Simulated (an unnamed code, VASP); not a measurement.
**Sn3As in VASP and in the unnamed code**

Contents of INCAR:

```
PREC = Accurate
ENCUT = 600
EDIFF = 1E-6
ISMEAR = 0
SIGMA = 0.1
LREAL = False
LASPH = True
NELM = 60
ALGO = Fast
ISIF = 3
LWAVE = False
LCHARG = False
GGA = PE
IBRION = 2
NSW = 100
EDIFFG = -0.01
```

KPOINTS

```
regular mesh
0
Gamma
  10 10 10
```

Contents of POSCAR:

```
Sn3As
1.0
    4.6763347837      0.0000000000      0.0000000000
    0.0000000000      4.6763347837      0.0000000000
    0.0000000000      0.0000000000      4.6763347837
Sn As
3 1
Direct
    0.5000000000      0.0000000000      0.5000000000
    0.0000000000      0.5000000000      0.5000000000
    0.5000000000      0.5000000000      0.0000000000
    0.0000000000      0.0000000000      0.0000000000
```

Input for the unnamed code:

```yaml
crystal:
  lattice:
    - [4.6763348327, 0.0, 0.0]
    - [0.0, 4.6763348327, 0.0]
    - [0.0, 0.0, 4.6763348327]
  atoms:
    - { symbol: Sn, position: [0.5, 0.0, 0.5] }
    - { symbol: Sn, position: [0.0, 0.5, 0.5] }
    - { symbol: Sn, position: [0.5, 0.5, 0.0] }
    - { symbol: As, position: [0.0, 0.0, 0.0] }
basis:
  ecutwfc: 420
kpoints:
  mp_grid: { grid: [10, 10, 10] }
hamiltonian:
  xc: pbe
scf:
  occupations: { method: gaussian, width: 0.1 }
output:
  forces: true
  stress: true
  eigenvalues: true
  write_density: true
  write_potential: true
  elf: true
  volumetric_format: npy
relax:
  adjacent_minimum: "off"
  f_tol: 0.01
  max_steps: 80
  cell: { stress_tol: 0.05 }
```

Change from the starting cell: species swapped into the Pt3Pb type (Pm-3m, No. 221).

Alike in both runs: task relaxation of cell and atoms; functional PBE; k mesh 10 × 10 × 10; occupations gaussian, width 0.1 eV; no spin polarisation.

|  | VASP | unnamed code |
| --- | --- | --- |
| version | VASP 6.6.1 | unnamed code |
| potentials or method | VASP PAW PBE potentials, release 64 (Sn_d, As) | scalar-relativistic, plane waves, PAW |
| plane-wave cutoff (eV) | 600 | 420 |
| valence electrons in the cell | 47 | 57 |

```csv
,VASP,unnamed code,unnamed code less VASP
"gap on the k mesh at the Fermi level, each at its own relaxed structure (eV)",none,none,-
relaxed volume (Å³/atom),25.86,25.87,+0.003
relaxed length of the cell vector where the two differ most in proportion (Å),4.694,4.695,+0.0002
```

A gap of «none» marks a metal or a gap that the smearing closes. VASP's potentials hold 47 valence electrons a cell and the unnamed code's 57, so a difference there can come from the potentials and not from the codes.

Cost of the runs:

|  | VASP | unnamed code |
| --- | --- | --- |
| wall time | not given | 57 s |
| run on | 1 core | 1 thread |
| processor | Intel Xeon 8259CL | Intel Xeon Platinum 8259CL (Skylake/Cascade Lake) |
| launch command | `mpirun -np 1 vasp_std > vasp.out` | `dft run input.yaml --threads 1 --pin off --max-ram 2560MiB --backend cpu --events-out ev --progress --plain --runs-dir out` |

Each run was timed once on a shared host, so it is rough. The unnamed code's time covers its whole relaxation, of 4 steps. The unnamed code was a development build.
